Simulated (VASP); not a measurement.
Set up this calculation in VASP 6.6.1, as the native input.

- Task: single point
- Functional: PBE
- Potentials or basis: VASP PAW PBE potentials, release 64 (Zr_sv, Hf_pv, Te)
- Cutoff: 500 eV
- k mesh: 6 × 6 × 6
- Occupations: gaussian, width 0.1 eV
- Spin: no spin polarisation
- Dipole correction: no
- Further INCAR settings: ALGO = Normal; EDIFF = 1e-06; NBANDS = 44

The structure of Hf2ZrTe6 lies in POSCAR:

```
Hf2ZrTe6
1.0
    3.4474327023      1.9903761987      7.1603049000
   -3.4474327023      1.9903761987      7.1603049000
    0.0000000000     -3.9807523974      7.1603049000
Zr Hf Te
1 2 6
Direct
    0.0000000000      0.0000000000      0.0000000000
    0.3333540000      0.3333540000      0.3333540000
    0.6666460000      0.6666460000      0.6666460000
    0.0826810000      0.7472970000      0.4181890000
    0.4181890000      0.0826810000      0.7472970000
    0.7472970000      0.4181890000      0.0826810000
    0.9173190000      0.2527030000      0.5818110000
    0.2527030000      0.5818110000      0.9173190000
    0.5818110000      0.9173190000      0.2527030000
```

The input as run:

INCAR

```
ALGO     = Normal         # electronic algorithm
EDIFF    = 1E-6           # SCF threshold, eV
ENCUT    = 500            # plane-wave cutoff, eV
GGA      = PE             # functional
GGA_COMPAT= F            
ISIF     = 2              # what is computed and relaxed
ISMEAR   = 0              # smearing method
LASPH    = T              # aspherical terms in the spheres
LCHARG   = F              # write CHGCAR
LREAL    = F              # projectors in reciprocal space
LWAVE    = F              # write WAVECAR
NBANDS   = 44             # bands
NELM     = 120            # most SCF steps
PREC     = Accurate       # precision mode
SIGMA    = 0.1            # smearing width, eV
```

KPOINTS

```
k-points
0
Gamma
  6 6 6
```

Potentials or basis: VASP PAW PBE potentials, release 64 (Zr_sv, Hf_pv, Te).

The run is started by

```sh
$ cat potpaw_PBE.64/Zr_sv/POTCAR potpaw_PBE.64/Hf_pv/POTCAR potpaw_PBE.64/Te/POTCAR > POTCAR
$ mpirun -np 1 vasp_std > vasp.out
```

It gave:

```yaml
Pressure: -0.1 GPa
Largest_force: 0.018 eV/Å
Band_gap_on_the_k_mesh: zero (bands 34 and 35 overlap by 0.52 eV)
```

Caveat: spin-orbit coupling is left out, which moves the levels of the heavy elements.

Wall time 20 min on 1 thread of Oxide Virtual Turin-like Processor, with other jobs on the host, peak memory 0.74 GiB.
